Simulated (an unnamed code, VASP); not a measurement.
## Zr5F in VASP and in the unnamed code

```
Zr F
1.0
     3.17225    0.00000    0.00000
    -1.58613    2.74725    0.00000
     0.00000    0.00000   14.07902
Zr F
5 1
Direct
  0.66667 0.33333 0.87094
  0.33333 0.66667 0.68813
  0.66667 0.33333 0.50000
  0.33333 0.66667 0.31187
  0.66667 0.33333 0.12906
  0.33333 0.66667 0.00000
```

Change from the starting cell: species swapped into the CeMg5 type (P-6m2, No. 187).

Alike in both runs: task single point; functional PBE; k mesh 6 × 6 × 2; occupations gaussian, width 0.1 eV; collinear spin.

|  | VASP | unnamed code |
| --- | --- | --- |
| version | VASP 6.6.1 | unnamed code |
| potentials or method | VASP PAW PBE potentials, release 64 (Zr_sv, F) | scalar-relativistic, plane waves, PAW |
| plane-wave cutoff (eV) | 600 | 420 |
| valence electrons in the cell | 67 | 67 |

|  | VASP | unnamed code | unnamed code less VASP |
| --- | --- | --- | --- |
| gap on the k mesh at the Fermi level (eV) | none | none | - |
| pressure (GPa) | 0.0 | 0.0 | +0.02 |
| traceless stress, the component that is largest in VASP (GPa) | 0.13 | 0.14 | +0.007 |
| rms of the force components (eV/Å) | 0.004 | 0.005 | 0.0000 |
| net moment per atom (μB) | 0.00 | 0.00 | 0.000 |

Atom by atom the forces differ by 0.002 eV/Å (rms over components). A gap of «none» marks a metal or a gap that the smearing closes. The unnamed code's warnings: seeded moment not kept.

The k mesh is coarse, so the values compare programs but aren't converged.

Cost of the runs:

|  | VASP | unnamed code |
| --- | --- | --- |
| wall time | not given | 38 s |
| run on | 1 core | 1 thread |
| processor | Intel Xeon 6975P-C (Granite Rapids) | Intel Xeon at 2.7 GHz |
| launch command | `mpirun -np 1 vasp_std > vasp.out` | `dft run input.yaml --threads 1 --pin off --max-ram 2560MiB --backend cpu --events-out ev --progress --plain --runs-dir out` |

Each time is that of a single run on a shared host, so it is rough. A time includes anything else that the run computed. The unnamed code was a development build.
